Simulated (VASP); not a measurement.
Set up this calculation in VASP 6.6.1, as the native input.

| Quantity | Value |
| --- | --- |
| Task | single point |
| Functional | PBE |
| Potentials or basis | VASP PAW PBE potentials, release 64 (Si, Ge_d) |
| Cutoff | 500 eV |
| k mesh | 4 × 3 × 3 |
| Occupations | gaussian, width 0.2 eV |
| Spin | no spin polarisation |
| Dipole correction | no |
| Further INCAR settings | ALGO = Normal; EDIFF = 1e-06; NBANDS = 36 |

The structure of Si3Ge lies in POSCAR:

```
Si3Ge
1.0
    4.7074927756      0.0000000000      0.0000000000
    0.0000000000      5.3287255509      0.0000000000
    0.0000000000      0.0000000000      5.1300357368
Si Ge
6 2
Direct
    0.5000000000      0.0000000000      0.7795542598
    0.0000000000      0.5000000000      0.2204457402
    0.0000000000      0.2498710584      0.7879641278
    0.5000000000      0.2501289416      0.2120358722
    0.0000000000      0.7501289416      0.7879641278
    0.5000000000      0.7498710584      0.2120358722
    0.0000000000      0.0000000000      0.3261723830
    0.5000000000      0.5000000000      0.6738276170
```

The cell was generated, and may not be a known phase.

The input as run:

INCAR

```
PREC = Accurate ; ENCUT = 500
EDIFF = 1E-6 ; ISMEAR = 0
SIGMA = 0.2 ; LREAL = F
LASPH = T ; NELM = 120
ALGO = Normal ; ISIF = 2
LWAVE = F ; LCHARG = F
GGA = PE ; NBANDS = 36
GGA_COMPAT = F
```

KPOINTS

```
regular mesh
0
Gamma
  4 3 3
```

Potentials or basis: VASP PAW PBE potentials, release 64 (Si, Ge_d).

Command:

```bash
$ cat potpaw_PBE.64/Si/POTCAR potpaw_PBE.64/Ge_d/POTCAR > POTCAR
$ mpirun -np 1 vasp_std > vasp.out
```

Results of the run:

| Quantity | Value |
| --- | --- |
| Pressure | -0.1 GPa |
| Largest force | 0.032 eV/Å |
| Band gap on the k mesh | zero (bands 26 and 27 overlap by 2.53 eV) |

Caveat: the k points lie up to 0.41 Å⁻¹ apart, too coarse for converged energies and pressures of a metal.

It used 43 s of CPU time on 1 thread of Intel(R) Xeon(R) Processor (Emerald Rapids), with other jobs on the host.
